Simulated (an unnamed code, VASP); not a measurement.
**One calculation of ZrB2, two programs**

```
CELL_PARAMETERS angstrom
3.16500 0.01582 0.01582
-1.56880 2.73306 0.00579
0.01760 0.01760 3.52000
ATOMIC_POSITIONS crystal
Zr 0.00000 0.00000 0.00000
B 0.33333 0.66667 0.50000
B 0.66667 0.33333 0.50000
```

Change from the starting cell: equal xy, yz and zx shear strains of +1 %, crystal datasets.

Alike in both runs: task electric field gradients; functional LDA; k mesh 13 × 13 × 10; occupations fermi-dirac, width 0.03 eV; no spin polarisation.

|  | VASP | unnamed code |
| --- | --- | --- |
| version | VASP 6.6.1 | unnamed code |
| potentials or method | VASP PAW LDA potentials, release 64 (Zr_sv, B), cutoff 520 eV | all-electron PAW with datasets made for the crystal, scalar-relativistic |

VASP gave:

```
pressure (GPa)                                                : -6.7
traceless stress, the component that is largest in VASP (GPa) : -2.52
rms of the force components (eV/Å)                            : 0.010
size of Vzz on the site where it differs most (V/Å²)          : 48.1
```

Estimate the unnamed code's values.

pressure (GPa): -7.2; traceless stress, the component that is largest in VASP (GPa): -2.52; rms of the force components (eV/Å): 0.010; size of Vzz on the site where it differs most (V/Å²): 50.7.

LDA's correlation is that of Perdew and Zunger in VASP and of Perdew and Wang (1992) in the unnamed code. Atom by atom the forces differ by 0.000 eV/Å (rms over components). The unnamed code ran all-electron here, and VASP with PAW potentials.

Cost of the runs:

|  | VASP | unnamed code |
| --- | --- | --- |
| wall time | not given | 68 s |
| run on | 1 core | 1 thread |
| processor | Intel Xeon 6975P-C (Granite Rapids) | Arm Neoverse V2 |
| launch command | `mpirun -np 1 vasp_std > vasp.out` | `dft run input.yaml --threads 1 --pin off --max-ram 4096MiB --backend cpu --events-out ev --progress --plain --runs-dir out` |

Each run was timed once on a host shared with other jobs, which can slow it. A time includes anything else that the run computed. The unnamed code was a development build. These times show the scale of the cost.
